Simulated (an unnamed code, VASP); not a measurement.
Two plane-wave programs on Na

File INCAR:

```
  PREC = Accurate
  ENCUT = 520
  EDIFF = 1E-6
  ISMEAR = -1
  SIGMA = 0.1
  LREAL = False
  LASPH = True
  NELM = 80
  ALGO = Normal
  ISIF = 2
  LWAVE = False
  LCHARG = True
  LELF = True
  LVHAR = True
  NBANDS = 10
```

The input KPOINTS:

```
Automatic mesh
0
Gamma
  11 11 11
```

File POSCAR:

```
Na
1.0
    3.2549036147      0.0000000000      0.0000000000
    0.0000000000      3.2549036147      0.0000000000
    0.0000000000      0.0000000000      3.2549036147
Na
1
Direct
    0.0000000000      0.0000000000      0.0000000000
```

Input for the unnamed code:

```yaml
crystal:
  lattice:
    - [3.2549036147, 0.0, 0.0]
    - [0.0, 3.2549036147, 0.0]
    - [0.0, 0.0, 3.2549036147]
  atoms:
    - { symbol: Na, position: [0.0, 0.0, 0.0] }
hamiltonian:
  xc: lda
  pseudopotentials:
    kind: paw
    paw:
      Na: "pseudopotentials/Na.paw"
basis:
  ecutwfc: 420
  fft_grid_basis: typed
kpoints:
  mp_grid: { grid: [11, 11, 11], shift: [0, 0, 0] }
magnetization:
  spin_polarized: false
scf:
  occupations: { method: fermi_dirac, width: 0.1 }
  lower_state_search: "off"
output:
  stress: true
```

Alike in both runs: task single point; functional LDA; k mesh 11 × 11 × 11; occupations fermi-dirac, width 0.1 eV; no spin polarisation.

|  | VASP | unnamed code |
| --- | --- | --- |
| version | VASP 6.6.1 | unnamed code |
| potentials or method | VASP PAW LDA potentials, release 64 (Na_pv), cutoff 520 eV | plane waves (420 eV) with PAW, scalar-relativistic |
| valence electrons in the cell | 7 | 9 |

The unnamed code gave:

- pressure (GPa): 0.3

Estimate VASP's values.

pressure (GPa): 0.2.

LDA's correlation is that of Perdew and Zunger in VASP and of Perdew and Wang (1992) in the unnamed code. VASP's potentials hold 7 valence electrons a cell and the unnamed code's 9, so a difference there can come from the potentials and not from the codes.

How long it took:

|  | unnamed code | VASP |
| --- | --- | --- |
| wall time | 0.65 s | not given |
| run on | 2 threads | 1 core |
| processor | Intel Xeon Platinum 8259CL (Skylake/Cascade Lake) | Intel Xeon Platinum 8259CL (Skylake/Cascade Lake) |
| launch command | `dft run input.yaml --threads 2 --pin off --max-ram 5120MiB --backend cpu --events-out ev --progress --plain --runs-dir out` | `mpirun -np 1 vasp_std > vasp.out` |

Each run was timed once on a shared host, so it is rough. A time includes anything else that the run computed. The unnamed code was a development build. These times show the scale of the cost.
